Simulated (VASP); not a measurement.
**SiRu: single point with PBE**

The system is SiRu.

```
Si Ru
1.0
     3.11213    0.00000    0.00000
     0.00000    2.89193    0.00000
     0.00000    0.00000    2.89193
Si Ru
1 1
Direct
  0.50000 0.50000 0.50000
  0.00000 0.00000 0.00000
```

This cell differs from its parent crystal: uniaxial strain along a: +6.0 %.

- Program: VASP 6.6.1
- Task: single point
- Functional: PBE
- Potentials or basis: VASP PAW PBE potentials, release 64 (Si, Ru_sv)
- Cutoff: 600 eV
- k mesh: 14 × 14 × 14
- Occupations: gaussian, width 0.1 eV
- Spin: no spin polarisation

```yaml
Pressure: -5.9 GPa
Band_gap_on_the_k_mesh: zero (band 10 reaches 14.91 eV, above the bottom of band 11 at 13.53 eV)
```

Stress tensor (GPa, compression positive):
```
-20.47   0.00   0.00
  0.00   1.37   0.00
  0.00   0.00   1.37
```

Levels at points of the mesh, in eV from the Fermi level:
```
           k point  band 8  band 9  band 10  band 11  band 12  band 13
(0.00, 0.00, 0.00)   -1.03   -1.03    -0.49     1.22     3.18     3.18
(0.50, 0.00, 0.00)   -2.86   -2.86    -0.28     0.18     5.56     8.50
(0.00, 0.50, 0.00)   -3.84   -2.76    -0.66     1.47     5.45     7.98
(0.50, 0.50, 0.00)   -3.87   -2.15    -2.01     0.30     2.86     4.01
(0.00, 0.50, 0.50)   -3.95   -2.82    -2.82     0.96     2.77     4.82
(0.50, 0.50, 0.50)   -3.36    0.36     1.02     2.37     2.95     2.95
```

Run time: 52 s on 1 thread of Intel(R) Xeon(R) Platinum 8559C (Emerald Rapids), on a shared host, peak memory 0.26 GiB.

Caveat: the cell differs from its parent crystal (uniaxial strain along a: +6.0 %).
